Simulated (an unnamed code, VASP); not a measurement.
**Two plane-wave programs on MgCd2O3**

```xyz
12
Lattice="3.2416 -0.0003 0.0003 -0.0007 5.6050 -0.0017 0.0007 -0.0023 8.0867" Properties=species:S:1:pos:R:3 pbc="T T T"
Mg    0.0000    0.0000    0.0001
Mg    1.6214    2.8000    8.0861
Cd    1.6212    0.9331    2.6137
Cd    3.2417    3.7355    2.6130
Cd    0.0001    1.8669    5.4724
Cd    1.6205    4.6692    5.4717
O     1.6210    0.9317    6.9430
O     3.2414    3.7341    6.9423
O     0.0000    1.8682    1.1429
O     1.6204    4.6706    1.1423
O     0.0004   -0.0011    4.0434
O     1.6208    2.8012    4.0426
```

Change from the starting cell: cell x2, atoms moved at random (sigma 0.05 Å) and cell strained at random (1.5 %), then relaxed without symmetry.

Alike in both runs: functional PBE; k mesh 4 × 4 × 2; occupations gaussian, width 0.1 eV; no spin polarisation.

The unnamed code relaxed the structure, and its values are those at the end. VASP's run is a single point on that final structure, the one shown.

|  | VASP | unnamed code |
| --- | --- | --- |
| version | VASP 6.6.1 | unnamed code |
| potentials or method | VASP PAW PBE potentials, release 64 (Mg_sv, Cd_sv_GW, O) | scalar-relativistic, plane waves, PAW |
| plane-wave cutoff (eV) | 840 | 420 |
| valence electrons in the cell | 136 | 136 |

The unnamed code gave:

| Quantity | Value |
| --- | --- |
| gap on the k mesh at the Fermi level (eV) | 0.60 |
| least direct gap on the mesh (eV) | 0.60 |
| pressure (GPa) | 0.0 |
| rms of the force components (eV/Å) | 0.003 |

**Question.** Which values does VASP return?

**Answer.** gap on the k mesh at the Fermi level (eV): 0.60; least direct gap on the mesh (eV): 0.60; pressure (GPa): -0.2; rms of the force components (eV/Å): 0.004.

The k mesh is coarse, so the values compare programs but aren't converged.

Time and hardware:

- unnamed code: 211 s of wall time on 1 thread of an Intel Xeon at 2.5 GHz (Skylake/Cascade Lake), started by `dft run input.yaml --threads 1 --pin off --max-ram 2560MiB --backend cpu --events-out ev --progress --plain --runs-dir out`.

Each time is that of a single run on a shared host, so it is rough. The unnamed code's time covers its whole relaxation, of 7 steps. The unnamed code was a development build. These times show the scale of the cost.
